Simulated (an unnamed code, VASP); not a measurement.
**One calculation of MgO2, two programs**

Contents of INCAR:

```
ALGO = Normal
EDIFF = 1E-6
ENCUT = 840
GGA = PS
GGA_COMPAT = F
ISIF = 2
ISMEAR = 0
LASPH = T
LCHARG = F
LREAL = F
LWAVE = F
NBANDS = 18
NELM = 120
PREC = Accurate
SIGMA = 0.05
```

Contents of KPOINTS:

```
k-points
0
Gamma
  12 12 12
```

Contents of POSCAR:

```
MgO2
1.0
    1.7331418973      1.0006299410      3.4939788749
   -1.7331418973      1.0006299410      3.4939788749
    0.0000000000     -2.0012598819      3.4939788749
Mg O
1 2
Direct
    0.0000000000      0.0000000000      0.0000000000
    0.4287860000      0.4287860000      0.4287860000
    0.5712140000      0.5712140000      0.5712140000
```

Input for the unnamed code:

```yaml
crystal:
  lattice:
    - [1.7331418973, 1.000629941, 3.4939788749]
    - [-1.7331418973, 1.000629941, 3.4939788749]
    - [0.0, -2.0012598819, 3.4939788749]
  atoms:
    - { symbol: Mg, position: [0.0, 0.0, 0.0] }
    - { symbol: O, position: [0.428786, 0.428786, 0.428786] }
    - { symbol: O, position: [0.571214, 0.571214, 0.571214] }
basis:
  ecutwfc: 420
kpoints:
  mp_grid: { grid: [12, 12, 12] }
hamiltonian:
  xc: pbesol
scf:
  occupations: { method: gaussian, width: 0.05 }
output:
  forces: true
  stress: true
  eigenvalues: true
```

Change from the starting cell: strain +0.080 along x and y, +0.000 along z, atoms carried along.

Alike in both runs: task single point; functional PBEsol; k mesh 12 × 12 × 12; occupations gaussian, width 0.05 eV; no spin polarisation.

|  | VASP | unnamed code |
| --- | --- | --- |
| version | VASP 6.6.1 | unnamed code |
| potentials or method | VASP PAW PBE potentials, release 64 (Mg_sv, O) | scalar-relativistic, plane waves, PAW |
| plane-wave cutoff (eV) | 840 | 420 |
| valence electrons in the cell | 22 | 22 |

```csv
,VASP,unnamed code,unnamed code less VASP
gap on the k mesh at the Fermi level (eV),2.27,2.28,+0.015
least direct gap on the mesh (eV),2.29,2.31,+0.021
pressure (GPa),-14.6,-14.8,-0.23
"traceless stress, the component that is largest in VASP (GPa)",7.99,7.36,-0.632
rms of the force components (eV/Å),0.247,0.184,-0.0638
```

VASP's potentials were made for PBE, not for PBEsol. Atom by atom the forces differ by 0.064 eV/Å (rms over components). With one functional, cell and mesh, what is left measures potentials, basis and numerics.

Time and hardware:

|  | unnamed code | VASP |
| --- | --- | --- |
| wall time | 2.6 s | not given |
| run on | 1 thread | 1 core |
| processor | not recorded | Intel Xeon Platinum 8375C (Ice Lake) |
| launch command | `dft run input.yaml --threads 1 --pin off --max-ram 1228MiB --backend cpu --events-out ev --progress --plain --runs-dir out` | `mpirun -np 1 vasp_std > vasp.out` |

Each run was timed once on a host shared with other jobs, which can slow it. A time includes anything else that the run computed. The unnamed code was a development build.
